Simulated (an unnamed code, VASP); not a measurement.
**S: VASP beside the unnamed code**

File INCAR:

```
SYSTEM = S
PREC     = Accurate       ! precision mode
ENCUT    = 600            ! plane-wave cutoff, eV
EDIFF    = 1E-6           ! SCF threshold, eV
ISMEAR   = 0              ! smearing method
SIGMA    = 0.02           ! smearing width, eV
LREAL    = .False.        ! projectors in reciprocal space
LASPH    = .True.         ! aspherical terms in the spheres
NELM     = 80             ! most SCF steps
ALGO     = Normal         ! electronic algorithm
ISIF     = 3              ! what is computed and relaxed
LWAVE    = .False.        ! write WAVECAR
LCHARG   = .False.        ! write CHGCAR
GGA      = PE             ! functional
IVDW     = 12             ! dispersion correction
IBRION   = 2              ! ionic algorithm
NSW      = 90             ! ionic steps
EDIFFG   = -0.02          ! ionic threshold
```

Contents of KPOINTS:

```
Automatic mesh
0
Gamma
  6 6 6
  0 0 0
```

The input POSCAR:

```
S
1.0
    7.4637949957      0.0000000000      0.0000000000
   -3.7318974978      6.4638360749      0.0000000000
    0.0000000000      0.0000000000      4.3793750546
S
9
Direct
    0.1149309629      0.1149309629      0.5000000000
    0.4570365351      0.6906549535      0.7373844420
    0.6906549535      0.4570365351      0.2626155580
    0.8850690371      0.0000000000      0.1666666667
    0.2336184184      0.5429634649      0.0707177753
    0.3093450465      0.7663815816      0.4040511087
    0.5429634649      0.2336184184      0.9292822247
    0.7663815816      0.3093450465      0.5959488913
    0.0000000000      0.8850690371      0.8333333333
```

Input for the unnamed code:

```yaml
crystal:
  lattice:
    - [7.4637949957, 0.0, 0.0]
    - [-3.7318974978, 6.4638360749, 0.0]
    - [0.0, 0.0, 4.3793750546]
  atoms:
    - { symbol: S, position: [0.1149309629, 0.1149309629, 0.5] }
    - { symbol: S, position: [0.4570365351, 0.6906549535, 0.737384442] }
    - { symbol: S, position: [0.6906549535, 0.4570365351, 0.262615558] }
    - { symbol: S, position: [0.8850690371, 0.0, 0.1666666667] }
    - { symbol: S, position: [0.2336184184, 0.5429634649, 0.0707177753] }
    - { symbol: S, position: [0.3093450465, 0.7663815816, 0.4040511087] }
    - { symbol: S, position: [0.5429634649, 0.2336184184, 0.9292822247] }
    - { symbol: S, position: [0.7663815816, 0.3093450465, 0.5959488913] }
    - { symbol: S, position: [0.0, 0.8850690371, 0.8333333333] }
basis:
  ecutwfc: 420
kpoints:
  mp_grid: { grid: [6, 6, 6] }
hamiltonian:
  xc: pbe
  dispersion: d3bj
scf:
  occupations: { method: gaussian, width: 0.02 }
output:
  forces: true
  stress: true
  eigenvalues: true
relax:
  adjacent_minimum: "off"
  f_tol: 0.02
  max_steps: 70
  cell: { stress_tol: 0.1 }
```

Alike in both runs: task relaxation of cell and atoms; functional PBE; dispersion D3(BJ); k mesh 6 × 6 × 6; occupations gaussian, width 0.02 eV; no spin polarisation.

```csv
,VASP,unnamed code
version,VASP 6.6.1,unnamed code
potentials or method,"VASP PAW PBE potentials, release 64 (S)","scalar-relativistic, plane waves, PAW"
plane-wave cutoff (eV),600,420
valence electrons in the cell,54,54
```

|  | VASP | unnamed code | unnamed code less VASP |
| --- | --- | --- | --- |
| gap on the k mesh at the Fermi level, each at its own relaxed structure (eV) | 1.88 | 1.81 | -0.070 |
| relaxed volume (Å³/atom) | 23.36 | 23.48 | +0.112 |
| relaxed length of the cell vector where the two differ most in proportion (Å) | 4.369 | 4.379 | +0.0101 |

Time and hardware:

|  | VASP | unnamed code |
| --- | --- | --- |
| wall time | not given | 25 s |
| run on | 1 core | 2 threads |
| processor | Intel Xeon 8259CL | Arm Neoverse V1 |
| launch command | `mpirun -np 1 vasp_std > vasp.out` | `dft run input.yaml --threads 2 --pin off --max-ram 5120MiB --backend cpu --events-out ev --progress --plain --runs-dir out` |

Each time is that of a single run on a host shared with other jobs, which can slow it. The unnamed code's time covers its whole relaxation, of 2 steps. The unnamed code was a development build. These times show the scale of the cost.
